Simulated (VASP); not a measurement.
# PbF2 (Fm-3m) in VASP: vibrations by perturbation theory with PBE

Aim: the vibrations by perturbation theory of PbF2 with PBE.

All numbers are computed with VASP 6.6.1; they aren't measurements. Logs are shortened: lines on timing, memory, paths and dates and some standing lists are left out, and cuts for length are marked.

## (1) The cell of the first run

Symmetry: Fm-3m, No. 225, cubic system. Conventional cell: a = 6.085 Å, b = 6.085 Å, c = 6.085 Å, α = 90.00°, β = 90.00°, γ = 90.00°. Within 3.5 Å of Pb (site symmetry m-3m) lie 8 F at 2.63 Å. F (site symmetry -43m) has 4 Pb at 2.63 Å and 6 F at 3.04 Å within 3.5 Å.

## (2) Vibrations by perturbation theory, PBE

INCAR reads:

```
ALGO = Normal
EDIFF = 1E-8
ENCUT = 520
GGA = PE
IBRION = 8
ISIF = 2
ISMEAR = 0
LASPH = True
LCHARG = False
LEPSILON = True
LREAL = False
LWAVE = False
NBANDS = 21
NELM = 100
NSW = 1
PREC = Accurate
SIGMA = 0.01
```

KPOINTS reads:

```
k-points
0
Gamma
  6 6 6
```

POSCAR reads:

```
PbF2
1.0
    0.0000000000      3.0424000000      3.0424000000
    3.0424000000      0.0000000000      3.0424000000
    3.0424000000      3.0424000000      0.0000000000
Pb F
1 2
Direct
    0.0000000000      0.0000000000      0.0000000000
    0.2500000000      0.2500000000      0.2500000000
    0.7500000000      0.7500000000      0.7500000000
```

Potentials or basis: VASP PAW PBE potentials, release 64 (Pb_d, F).

Launch:

```console
> cat potpaw_PBE.64/Pb_d/POTCAR potpaw_PBE.64/F/POTCAR > POTCAR
> mpirun -np 1 vasp_std > vasp.out
```

OUTCAR:

```text
EDIFF = 1E-8
   ENCUT = 520
   GGA = PE
   IBRION = 8
   ISIF = 2
   ISMEAR = 0
   LASPH = True
   LEPSILON = True
   LREAL = False
   NELM = 100
   NSW = 1
   PREC = Accurate

 ion  position               nearest neighbor table
   1  0.000  0.000  0.000-   3 2.63   3 2.63   3 2.63   2 2.63   3 2.63   2 2.63   2 2.63   2 2.63

   2  0.250  0.250  0.250-   1 2.63   1 2.63   1 2.63   1 2.63
   3  0.750  0.750  0.750-   1 2.63   1 2.63   1 2.63   1 2.63

  LATTYP: Found a face centered cubic cell.
 ALAT       =     6.0848000000

  Lattice vectors:

 A1 = (   0.0000000000,   3.0424000000,   3.0424000000)
 A2 = (   3.0424000000,   0.0000000000,   3.0424000000)
 A3 = (   3.0424000000,   3.0424000000,   0.0000000000)

Analysis of symmetry for initial positions (statically):
=====================================================================
 Subroutine PRICEL returns:
 Original cell was already a primitive cell.

 Routine SETGRP: Setting up the symmetry group for a
 face centered cubic supercell.

 Subroutine GETGRP returns: Found 48 space group operations
 (whereof 48 operations were pure point group operations)
 out of a pool of 48 trial point group operations.

The static configuration has the point symmetry O_h .

Analysis of symmetry for dynamics (positions and initial velocities):
=====================================================================
 Subroutine PRICEL returns:
 Original cell was already a primitive cell.

 Routine SETGRP: Setting up the symmetry group for a
 face centered cubic supercell.

 Subroutine GETGRP returns: Found 48 space group operations
 (whereof 48 operations were pure point group operations)
 out of a pool of 48 trial point group operations.

The dynamic configuration has the point symmetry O_h .

 Subroutine INISYM returns: Found 48 space group operations
 (whereof 48 operations are pure point group operations),
 and found     1 'primitive' translations

[... 621 lines left out ...]
  y     0.00000     0.00000     0.00000     0.00000     0.00000     0.00000
  z     0.00000     0.00000     0.00000     0.00000     0.00000     0.00000

 PIEZOELECTRIC TENSOR (including local field effects)  for field in x, y, z        (C/m^2)
          XX          YY          ZZ          XY          YZ          ZX
  --------------------------------------------------------------------------------
  x     0.00000     0.00000     0.00000     0.00000     0.00000     0.00000
  y     0.00000     0.00000     0.00000     0.00000     0.00000     0.00000
  z     0.00000     0.00000     0.00000     0.00000     0.00000     0.00000

 BORN EFFECTIVE CHARGES (including local field effects) (in |e|, cummulative output)
 ---------------------------------------------------------------------------------
 ion    1
    1     3.13186     0.00000     0.00000
    2     0.00000     3.13186     0.00000
    3     0.00000     0.00000     3.13186
 ion    2
    1    -1.56593     0.00000     0.00000
    2     0.00000    -1.56593     0.00000
    3     0.00000     0.00000    -1.56593
 ion    3
    1    -1.56593     0.00000     0.00000
    2     0.00000    -1.56593     0.00000
    3     0.00000     0.00000    -1.56593

 INTERNAL STRAIN TENSOR FOR ION    3 for displacements in x,y,z  (eV/Angst):
          X           Y           Z          XY          YZ          ZX
  --------------------------------------------------------------------------------
  x     0.00000     0.00000     0.00000     0.00000     1.45036     0.00000
  y    -0.00000     0.00000    -0.00000     0.00000     0.00000     1.45036
  z     0.00000     0.00000     0.00000     1.45036     0.00000     0.00000

 SECOND DERIVATIVES (NOT SYMMETRIZED)
 ------------------------------------
               1X          1Y          1Z          2X          2Y          2Z          3X          3Y          3Z
  1X    -0.538887    0.000000    0.000000    0.269444    0.000000    0.000000    0.269444    0.000000    0.000000
  1Y     0.000000   -0.538887    0.000000    0.000000    0.269444    0.000000    0.000000    0.269444    0.000000
  1Z     0.000000    0.000000   -0.538887    0.000000    0.000000    0.269444    0.000000    0.000000    0.269444
  2X     0.265613    0.000000    0.000000   -1.838914    0.000000    0.000000    1.573301    0.000000    0.000000
  2Y     0.000000    0.265613    0.000000    0.000000   -1.838914    0.000000    0.000000    1.573301    0.000000
  2Z     0.000000    0.000000    0.265613    0.000000    0.000000   -1.838914    0.000000    0.000000    1.573301
  3X     0.265613    0.000000    0.000000    1.573301    0.000000    0.000000   -1.838914    0.000000    0.000000
  3Y     0.000000    0.265613    0.000000    0.000000    1.573301    0.000000    0.000000   -1.838914    0.000000
  3Z     0.000000    0.000000    0.265613    0.000000    0.000000    1.573301    0.000000    0.000000   -1.838914

 Eigenvectors and eigenvalues of the dynamical matrix
 ----------------------------------------------------

   1 f  =    6.625445 THz    41.628896 2PiTHz  221.001041 cm-1    27.400625 meV
             X         Y         Z           dx          dy          dz
      0.000000  0.000000  0.000000    -0.000000   -0.000000   -0.000000
      1.521200  1.521200  1.521200    -0.706823    0.020042    0.000000
      4.563600  4.563600  4.563600     0.706823   -0.020042    0.000000
[... 43 lines left out ...]
   9 f/i=    0.005242 THz     0.032933 2PiTHz    0.174838 cm-1     0.021677 meV
             X         Y         Z           dx          dy          dz
      0.000000  0.000000  0.000000    -0.006877   -0.011061   -0.918139
      1.521200  1.521200  1.521200    -0.002097   -0.003373   -0.280017
      4.563600  4.563600  4.563600    -0.002097   -0.003373   -0.280017

--------------------------------------------------------------------------------------------------------

 MACROSCOPIC STATIC DIELECTRIC TENSOR IONIC CONTRIBUTION
 ------------------------------------------------------
          58.755113     0.000000     0.000000
           0.000000    58.755113    -0.000000
           0.000000    -0.000000    58.755113
 ------------------------------------------------------

 ELASTIC MODULI CONTR FROM IONIC RELAXATION (kBar)
 Direction    XX          YY          ZZ          XY          YZ          ZX
 --------------------------------------------------------------------------------
 XX          -0.0000     -0.0000     -0.0000     -0.0000     -0.0000      0.0000
 YY          -0.0000     -0.0000     -0.0000     -0.0000     -0.0000      0.0000
 ZZ          -0.0000     -0.0000     -0.0000     -0.0000     -0.0000      0.0000
 XY          -0.0000     -0.0000     -0.0000    -35.0732     -0.0000      0.0000
 YZ          -0.0000     -0.0000     -0.0000     -0.0000    -35.0732      0.0000
 ZX           0.0000      0.0000      0.0000      0.0000      0.0000    -35.0732
 --------------------------------------------------------------------------------

 PIEZOELECTRIC TENSOR IONIC CONTR  for field in x, y, z        (C/m^2)
          XX          YY          ZZ          XY          YZ          ZX
  --------------------------------------------------------------------------------
  x     0.00000    -0.00000    -0.00000     0.00000    -0.00000    -0.00000
  y    -0.00000     0.00000     0.00000     0.00000     0.00000     0.00000
  z     0.00000     0.00000     0.00000     0.00000     0.00000    -0.00000
```

OSZICAR:

```text
N       E                     dE             d eps       ncg     rms          rms(c)
DAV:   1     0.301337355619E+03    0.30134E+03   -0.14636E+04   672   0.150E+03
DAV:   2     0.128652981808E+02   -0.28847E+03   -0.26934E+03   725   0.422E+02
DAV:   3    -0.155611777951E+02   -0.28426E+02   -0.28079E+02   797   0.141E+02
[... 214 lines left out ...]
RMM:  10    -0.539379513537E+00   -0.53558E-06   -0.19713E-08  3519   0.785E-04    0.141E-05
RMM:  11    -0.539379740871E+00   -0.22733E-06   -0.72616E-09  3720   0.417E-04    0.128E-05
RMM:  12    -0.539379791241E+00   -0.50370E-07   -0.37044E-09  3547   0.194E-04    0.631E-06
RMM:  13    -0.539379684268E+00    0.10697E-06   -0.19434E-09  3633   0.107E-04    0.246E-06
RMM:  14    -0.539379710062E+00   -0.25794E-07   -0.26275E-09  3625   0.568E-05    0.104E-06
RMM:  15    -0.539379708082E+00    0.19800E-08   -0.27970E-09  3293   0.401E-05    0.439E-07
 Linear response finished
```

stdout:

```text
POSCAR found type information on POSCAR PbF
 POSCAR found :  2 types and       3 ions
 scaLAPACK will be used
 LDA part: xc-table for (Slater+PW92), standard interpolation
 POSCAR, INCAR and KPOINTS ok, starting setup
 FFT: planning ... GRIDC
 FFT: planning ... GRID_SOFT
 FFT: planning ... GRID
 WAVECAR not read
 entering main loop
[... 23 lines left out ...]
  Direction:   3
 dielectric tensor                  component  3 :     0.027     0.034     3.244
 Linear response DOF=           2
 Linear response progress:
 first order change of Fermi-energy   0.11551E-01
 force on displaced ion       1 direction 1 :  -0.539   0.000   0.000
 Born effective charge ion    1 direction 1 :   3.131   0.000   0.000
 Linear response progress:
 first order change of Fermi-energy   0.48014E-01
 force on displaced ion       2 direction 1 :  -1.839   0.000   0.000
 Born effective charge ion    2 direction 1 :  -1.567   0.000   0.000
 Born effective charges drift removed
 Linear response finished
```

Wall time 11 min (1 thread of Intel Xeon 8259CL, shared host); peak memory 0.33 GiB.

What came out:

```
Electronic dielectric tensor (diagonal)                 : 3.24
Born charges (mean of the diagonal)                     : Pb +3.13; F -1.57 e
Highest phonon frequency at Γ, LO-TO splitting left out : 221 cm⁻¹
```

Phonon frequencies in cm⁻¹ (negative: imaginary):
| q point | frequencies |
| --- | --- |
| (0.000, 0.000, 0.000) | 0 0 0 67 67 67 221 221 221 |

Electronic dielectric tensor:
```
3.24 0.00 0.00
0.00 3.24 0.00
0.00 0.00 3.24
```

Born effective charge tensors (e):
atom 1, Pb
```
3.13 0.00 0.00
0.00 3.13 0.00
0.00 0.00 3.13
```
atom 2, F
```
-1.57  0.00  0.00
 0.00 -1.57  0.00
 0.00  0.00 -1.57
```
atom 3, F
```
-1.57  0.00  0.00
 0.00 -1.57  0.00
 0.00  0.00 -1.57
```

Caveat: the cell stands under pressure or tension, which shifts response properties; spin-orbit coupling is left out, which moves the levels of the heavy elements.
